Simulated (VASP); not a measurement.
# Ti in VASP: notebook

Runs on Ti. Level: r2SCAN. Tasks: single point.

Program: VASP 6.6.1. These are calculated values, not measurements. Logs are shortened: lines on timing, memory, paths and dates and some standing lists are left out, and cuts for length are marked.

## 1. The cell of the first run

The structure is tetragonal, space group I4/mmm (No. 139). Conventional cell: a = 2.906 Å, b = 2.906 Å, c = 4.357 Å, α = 90.00°, β = 90.00°, γ = 90.00°. Ti (site symmetry 4/mmm) has 12 Ti at 2.91 to 2.99 Å within 3.8 Å.

## 2. Single point, r2SCAN (strain along c alone, the other axes held: +6.0 %)

Contents of POSCAR:

```
Ti
1.0
    2.0551516152      2.0551516152      0.0000000000
   -2.0551516152      2.0551516152      0.0000000000
    0.0000000000      0.0000000000      4.3569214243
Ti
2
Direct
    0.0000000000      0.0000000000      0.0000000000
    0.5000000000      0.5000000000      0.5000000000
```

Contents of INCAR.step1:

```
PREC = Accurate ; ENCUT = 520
ISMEAR = 0 ; SIGMA = 0.1
LREAL = F ; LASPH = T
NELM = 80 ; NBANDS = 19
GGA = PE ; ALGO = Normal
EDIFF = 1E-4 ; LWAVE = T
LCHARG = F
```

Contents of INCAR.step2:

```
PREC = Accurate ; ENCUT = 520
EDIFF = 1E-6 ; ISMEAR = 0
SIGMA = 0.1 ; LREAL = F
LASPH = T ; NELM = 80
ALGO = Normal ; ISIF = 2
LWAVE = F ; LCHARG = T
METAGGA = R2SCAN ; LMIXTAU = T
LELF = T ; LVHAR = T
NBANDS = 19 ; ISTART = 1
```

Contents of KPOINTS:

```
regular mesh
0
Gamma
  18 18 12
```

Potentials or basis: VASP PAW PBE potentials, release 64 (Ti_sv).

On the command line:

```sh
> cat potpaw_PBE.64/Ti_sv/POTCAR > POTCAR
> cp INCAR.step1 INCAR
> mpirun -np 1 vasp_std > vasp.out
> cp INCAR.step2 INCAR
> mpirun -np 1 vasp_std > vasp.out
```

OUTCAR:

```text
PREC = Accurate
   ENCUT = 520
   EDIFF = 1E-6
   ISMEAR = 0
   LREAL = F
   LASPH = T
   NELM = 80
   ISIF = 2
   METAGGA = R2SCAN
   ISTART = 1

 ion  position               nearest neighbor table
   1  0.000  0.000  0.000-
   2  0.500  0.500  0.500-

  LATTYP: Found a simple tetragonal cell.
 ALAT       =     2.9064232869
 C/A-ratio  =     1.4990663761

  Lattice vectors:

 A1 = (   2.0551516152,   2.0551516152,   0.0000000000)
 A2 = (  -2.0551516152,   2.0551516152,   0.0000000000)
 A3 = (   0.0000000000,   0.0000000000,   4.3569214243)

Analysis of symmetry for initial positions (statically):
=====================================================================
 Subroutine PRICEL returns following result:

  LATTYP: Found a body centered tetragonal cell.
 ALAT       =     2.9064232869
 C/A-ratio  =     1.4990663761

  Lattice vectors:

 A1 = (   2.0551516152,   0.0000000000,  -2.1784607122)
 A2 = (  -2.0551516152,   0.0000000000,  -2.1784607122)
 A3 = (   0.0000000000,   2.0551516152,   2.1784607122)

   2 primitive cells build up your supercell.

 Routine SETGRP: Setting up the symmetry group for a
 simple tetragonal supercell.

 Subroutine GETGRP returns: Found 16 space group operations
 (whereof 16 operations were pure point group operations)
 out of a pool of 16 trial point group operations.

The static configuration has the point symmetry D_4h.

Analysis of symmetry for dynamics (positions and initial velocities):
=====================================================================
 Subroutine PRICEL returns following result:

  LATTYP: Found a body centered tetragonal cell.
 ALAT       =     2.9064232869
 C/A-ratio  =     1.4990663761

  Lattice vectors:

 A1 = (   2.0551516152,   0.0000000000,  -2.1784607122)
 A2 = (  -2.0551516152,   0.0000000000,  -2.1784607122)
 A3 = (   0.0000000000,   2.0551516152,   2.1784607122)

   2 primitive cells build up your supercell.

 Routine SETGRP: Setting up the symmetry group for a
 simple tetragonal supercell.

 Subroutine GETGRP returns: Found 16 space group operations
 (whereof 16 operations were pure point group operations)
 out of a pool of 16 trial point group operations.

The dynamic configuration has the point symmetry D_4h.

 Subroutine INISYM returns: Found 16 space group operations
 (whereof 16 operations are pure point group operations),
 and found     2 'primitive' translations

----------------------------------------------------------------------------------------

                                     Primitive cell

  volume of cell :      18.4021

  direct lattice vectors                    reciprocal lattice vectors
     2.055151615  0.000000000 -2.178460712     0.243291053  0.243291053 -0.229519861
    -2.055151615  0.000000000 -2.178460712    -0.243291053  0.243291053 -0.229519861
     0.000000000  2.055151615  2.178460712     0.000000000  0.486582105  0.000000000

  length of vectors
     2.994885513  2.994885513  2.994885513     0.413594535  0.413594535  0.486582105

  position of ions in fractional coordinates (direct lattice)
     0.000000000  0.000000000  0.000000000

  ion indices of the primitive-cell ions
   primitive index   ion index
                 1           1

----------------------------------------------------------------------------------------

 KPOINTS: regular mesh

Automatic generation of k-mesh.
 Grid dimensions read from file:
 generate k-points for:   18   18   12

 Generating k-lattice:

  Cartesian coordinates                     Fractional coordinates (reciprocal lattice)
     0.013516170  0.013516170  0.000000000     0.055555556  0.000000000  0.000000000
    -0.013516170  0.013516170  0.000000000     0.000000000  0.055555556  0.000000000
     0.000000000  0.000000000  0.019126655     0.000000000  0.000000000  0.083333333

  Length of vectors
     0.019114750  0.019114750  0.019126655

  Shift w.r.t. Gamma in fractional coordinates (k-lattice)
     0.000000000  0.000000000  0.000000000

 Subroutine IBZKPT returns following result:
 ===========================================

 Found    385 irreducible k-points:

 Following reciprocal coordinates:
            Coordinates               Weight
  0.000000  0.000000  0.000000      1.000000
  0.055556  0.000000  0.000000      4.000000
  0.111111  0.000000  0.000000      4.000000
  0.166667  0.000000  0.000000      4.000000
  0.222222  0.000000  0.000000      4.000000
  0.277778  0.000000  0.000000      4.000000
[... 16 lines left out ...]
  0.277778  0.111111  0.000000      8.000000
  0.333333  0.111111  0.000000      8.000000
 [... further k-points ...]
   k-points           NKPTS =    385   k-points in BZ     NKDIM =    385   number of bands    NBANDS=     19
   number of dos      NEDOS =    301   number of ions     NIONS =      2
   total plane-waves  NPLWV =  18432
   dimension x,y,z NGX =    24 NGY =   24 NGZ =   32
   dimension x,y,z NGXF=    48 NGYF=   48 NGZF=   64
   ions per type =               2
   NGX,Y,Z   is equivalent  to a cutoff of  13.73, 13.73, 12.21 a.u.
   NGXF,Y,Z  is equivalent  to a cutoff of  27.46, 27.46, 24.42 a.u.
 SYSTEM =  unknown system
   PREC   = accura    normal or accurate (medium, high low for compatibility)
   ISTART =      1    job   : 0-new  1-cont  2-samecut
   ICHARG =      0    charge: 1-file 2-atom 10-const
   ISPIN  =      1    spin polarized calculation?
   LNONCOLLINEAR =      F non collinear calculations
   LSORBIT =      F    spin-orbit coupling
   LASPH  =      T    aspherical Exc in radial PAW
   ENCUT  =  520.0 eV  38.22 Ry    6.18 a.u.   5.40  5.40  8.10*2*pi/ulx,y,z
   NELM   =     80;   NELMIN=  2; NELMDL=  0     # of ELM steps
   EDIFF  = 0.1E-05   stopping-criterion for ELM
   LREAL  =      F    real-space projection
   EDIFFG = 0.1E-04   stopping-criterion for IOM
   NSW    =      0    number of steps for IOM
   IBRION =     -1    ionic relax: 0-MD 1-quasi-New 2-CG
   NFREE  =      0    steps in history (QN), initial steepest desc. (CG)
   ISIF   =      2    stress and relaxation
   ISYM   =      2    0-nonsym 1-usesym 2-fastsym
   POTIM  = 0.5000    time-step for ionic-motion
   TEBEG  =    0.0;   TEEND  =   0.0 temperature during run
   PSTRESS=    0.0 pullay stress
   NELECT =      24.0000    total number of electrons
   NUPDOWN=      -1.0000    fix difference up-down
   EMIN   =  10.00;   EMAX   =-10.00  energy-range for DOS
   EFERMI =   0.00;   METHOD = LEGACY
   ISMEAR =     0;   SIGMA  =   0.10  broadening in eV -4-tet -1-fermi 0-gaus
   EFERMI_NEDOS =   21; number of points for ismear=-14 and -15
   IALGO  =     38    algorithm
   IMIX   =      4    mixing-type and parameters
     AMIX     =   0.40;   BMIX     =  1.00
     AMIX_MAG =   1.60;   BMIX_MAG =  1.00
  volume/ion in A,a.u.               =      18.40       124.18
  Fermi-wavevector in a.u.,A,eV,Ry     =   1.419644  2.682738 27.421030  2.015389
  Thomas-Fermi vector in A             =   2.540643
   LORBIT       =      0    0 simple, 1 ext, 2 COOP (PROOUT), +10 PAW based schemes
   METAGGA = R2SCAN    functional components
   LHFCALC =     F    Hartree Fock is set to
   AEXX    =    0.0000 exact exchange contribution
   IVDW    =     0    specifies the selected vdW correction
   LEPSILON=     F    determine dielectric tensor
   LRPA    =     F    only Hartree local field effects (RPA)
 non-spin polarized calculation
 Gauss-broadening in eV      SIGMA  =   0.10
  energy-cutoff  :      520.00
  volume of cell :       36.80
 maximum number of plane-waves:      1016
 NGX is ok and might be reduce to    24

 number of electron      24.0000013 magnetization

 Free energy of the ion-electron system (eV)
  ---------------------------------------------------
  ext. energy  EPLUGINS =         0.00000000
  ---------------------------------------------------
  free energy    TOTEN  =       -25.72370411 eV

  energy without entropy =      -25.70677156  energy(sigma->0) =      -25.71523784

 E-fermi :   7.6117     XC(G=0): -12.1193

 val. band max:        7.6105269671   @ k =   0.2778   0.0556   0.0833
 cond. band min:       7.6154580799   @ k =   0.3889   0.0556   0.5000
 fundamental gap:      0.0049311128
 Fermi energy:         7.6117341455

 k-point     1 :       0.0000    0.0000    0.0000
  band No.  band energies     occupation
      1     -51.5484      2.00000
      2     -51.4298      2.00000
      3     -26.9385      2.00000
      4     -26.5760      2.00000
      5     -26.5760      2.00000
      6     -26.4125      2.00000
[... 11 lines left out ...]
     18      11.2695      0.00000
     19      11.3831      0.00000

 k-point     2 :       0.0556    0.0000    0.0000
  band No.  band energies     occupation
      1     -51.5463      2.00000
      2     -51.4293      2.00000
      3     -26.9333      2.00000
      4     -26.5860      2.00000
      5     -26.5738      2.00000
      6     -26.4211      2.00000
[... 11 lines left out ...]
     18      11.2060      0.00000
     19      11.3661      0.00000

 k-point     3 :       0.1111    0.0000    0.0000
  band No.  band energies     occupation
      1     -51.5400      2.00000
      2     -51.4283      2.00000
      3     -26.9181      2.00000
      4     -26.6145      2.00000
      5     -26.5673      2.00000
      6     -26.4577      2.00000
[... 11 lines left out ...]
     18      11.0302      0.00000
     19      11.3153      0.00000

 k-point     4 :       0.1667    0.0000    0.0000
  band No.  band energies     occupation
      1     -51.5300      2.00000
      2     -51.4271      2.00000
      3     -26.8936      2.00000
      4     -26.6577      2.00000
      5     -26.5569      2.00000
      6     -26.5138      2.00000
[... 11 lines left out ...]
     18      10.7780      0.00000
     19      11.2311      0.00000

 k-point     5 :       0.2222    0.0000    0.0000
  band No.  band energies     occupation
      1     -51.5173      2.00000
      2     -51.4261      2.00000
      3     -26.8610      2.00000
      4     -26.7095      2.00000
      5     -26.5829      2.00000
      6     -26.5434      2.00000
[... 11 lines left out ...]
     18      10.4913      0.00000
     19      11.1141      0.00000

 k-point     6 :       0.2778    0.0000    0.0000
  band No.  band energies     occupation
      1     -51.5026      2.00000
      2     -51.4260      2.00000
      3     -26.8218      2.00000
      4     -26.7629      2.00000
      5     -26.6573      2.00000
      6     -26.5276      2.00000
[... 11 lines left out ...]
     18      10.4751      0.00000
     19      10.9661      0.00000

 k-point     7 :       0.3333    0.0000    0.0000
  band No.  band energies     occupation
      1     -51.4873      2.00000
      2     -51.4276      2.00000
      3     -26.8105      2.00000
      4     -26.7778      2.00000
      5     -26.7288      2.00000
      6     -26.5138      2.00000
[... 11 lines left out ...]
     18      10.7897      0.00000
     19      10.8391      0.00000

 k-point     8 :       0.3889    0.0000    0.0000
  band No.  band energies     occupation
      1     -51.4722      2.00000
      2     -51.4313      2.00000
      3     -26.8457      2.00000
      4     -26.7901      2.00000
      5     -26.7308      2.00000
      6     -26.5502      2.00000
[... 256 lines left out ...]
 k-point    20 :       0.1111    0.1111    0.0000
  band No.  band energies     occupation
      1     -51.5317      2.00000
      2     -51.4268      2.00000
      3     -26.8987      2.00000
      4     -26.6210      2.00000
      5     -26.5908      2.00000
      6     -26.4779      2.00000
[... 11 lines left out ...]
     18      10.7888      0.00000
     19      11.3658      0.00000

 k-point    21 :       0.1667    0.1111    0.0000
  band No.  band energies     occupation
      1     -51.5221      2.00000
      2     -51.4253      2.00000
      3     -26.8753      2.00000
      4     -26.6572      2.00000
      5     -26.5876      2.00000
      6     -26.5258      2.00000
[... 11 lines left out ...]
     18      10.5449      0.00000
     19      11.3260      0.00000

 k-point    22 :       0.2222    0.1111    0.0000
  band No.  band energies     occupation
      1     -51.5097      2.00000
      2     -51.4239      2.00000
      3     -26.8442      2.00000
      4     -26.7078      2.00000
      5     -26.5919      2.00000
      6     -26.5756      2.00000
[... 11 lines left out ...]
     18      10.3738      0.00000
     19      11.2324      0.00000

 k-point    23 :       0.2778    0.1111    0.0000
  band No.  band energies     occupation
      1     -51.4955      2.00000
      2     -51.4234      2.00000
      3     -26.8069      2.00000
      4     -26.7611      2.00000
      5     -26.6642      2.00000
      6     -26.5604      2.00000
[... 11 lines left out ...]
     18      10.5366      0.00000
     19      11.0967      0.00000

 k-point    24 :       0.3333    0.1111    0.0000
  band No.  band energies     occupation
      1     -51.4806      2.00000
      2     -51.4246      2.00000
      3     -26.8090      2.00000
      4     -26.7650      2.00000
      5     -26.7340      2.00000
      6     -26.5436      2.00000
[... 11 lines left out ...]
     18      10.8395      0.00000
     19      10.9264      0.00000

 [... further k-points ...]

------------------------ aborting loop because EDIFF is reached ----------------------------------------

  FORCE on cell =-STRESS in cart. coord.  units (eV):
  Direction    XX          YY          ZZ          XY          YZ          ZX
  --------------------------------------------------------------------------------------
  -------------------------------------------------------------------------------------
  Total       -1.1307864     -1.1307864     -1.6073776      0.0000000     -0.0000000     -0.0000000
  in kB      -49.2259055    -49.2259055    -69.9730855      0.0000000     -0.0000000     -0.0000000
  external PRESSURE =     -56.1416322 kB  Pullay stress =       0.0000000 kB

 VOLUME and BASIS-vectors are now :
 -----------------------------------------------------------------------------
  energy-cutoff  :      520.00
  volume of cell :       36.80
      direct lattice vectors                 reciprocal lattice vectors
     2.055151615  2.055151615  0.000000000     0.243291053  0.243291053  0.000000000
    -2.055151615  2.055151615  0.000000000    -0.243291053  0.243291053  0.000000000
     0.000000000  0.000000000  4.356921424     0.000000000  0.000000000  0.229519861

 POSITION                                       TOTAL-FORCE (eV/Angst)
 -----------------------------------------------------------------------------------
      0.00000      0.00000      0.00000         0.000000      0.000000      0.000000
      0.00000      2.05515      2.17846        -0.000000     -0.000000     -0.000000
 -----------------------------------------------------------------------------------
    total drift:                               -0.000000      0.000000     -0.000000

  FREE ENERGIE OF THE ION-ELECTRON SYSTEM (eV)
  ---------------------------------------------------
  free  energy   TOTEN  =       -25.7237041105 eV

  energy  without entropy=      -25.7067715623  energy(sigma->0) =      -25.71523784
```

It took 12 min on 1 thread of AMD EPYC 7R13 (Zen 3), shared host; peak memory 0.29 GiB.

Results:

* Free energy: -25.7237 eV
* Pressure: -5.6 GPa
* Band gap on the k mesh: zero (bands 12 and 13 overlap by 1.30 eV)

Caveat: the cell differs from its parent crystal (strain along c alone, the other axes held: +6.0 %); the cell stands under tension; the PAW data sets were made with another functional, which shifts forces and pressure a little.

(Continued in part 2 of 2.)
